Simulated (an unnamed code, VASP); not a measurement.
AlNi: VASP beside the unnamed code

```
CELL_PARAMETERS angstrom
0.00000 -2.89272 0.00000
0.00000 0.00000 -2.89272
8.37817 0.00000 0.00000
ATOMIC_POSITIONS crystal
Al 0.00000 0.00000 0.77686
Al 0.00000 0.00000 0.08632
Al 0.00000 0.00000 0.43159
Ni 0.50000 0.50000 0.94949
Ni 0.50000 0.50000 0.25895
Ni 0.50000 0.50000 0.60422
```

Alike in both runs: task single point; functional PBE; k mesh 15 × 15 × 5; occupations gaussian, width 0.15 eV; no spin polarisation.

|  | VASP | unnamed code |
| --- | --- | --- |
| version | VASP 6.6.1 | unnamed code |
| potentials or method | VASP PAW PBE potentials, release 64 (Al, Ni) | scalar-relativistic, plane waves, PAW |
| plane-wave cutoff (eV) | 520 | 520 |
| valence electrons in the cell | 39 | 63 |

The unnamed code gave:

```
gap on the k mesh at the Fermi level (eV)                     : none
pressure (GPa)                                                : 7.7
traceless stress, the component that is largest in VASP (GPa) : 3.09
rms of the force components (eV/Å)                            : 0.619
```

Task: Estimate VASP's values.

Result: gap on the k mesh at the Fermi level (eV): none; pressure (GPa): 7.8; traceless stress, the component that is largest in VASP (GPa): 3.10; rms of the force components (eV/Å): 0.620.

Atom by atom the forces differ by 0.001 eV/Å (rms over components). A gap of «none» marks a metal or a gap that the smearing closes. The functional is the same, so the differences come from potentials, cutoffs and numerics. VASP's potentials hold 39 valence electrons a cell and the unnamed code's 63, so a difference there can come from the potentials and not from the codes.

How long it took:

- unnamed code: 7.2 s of wall time on 4 threads of an Intel Xeon Gold 6455B (Sapphire Rapids), started by `dft run input.yaml --threads 4 --pin off --max-ram 8192MiB --backend cpu --events-out ev --progress --plain --runs-dir out`.

Each run was timed once on a shared host, so it is rough. A run may also have computed things that aren't shown. The unnamed code was a development build.
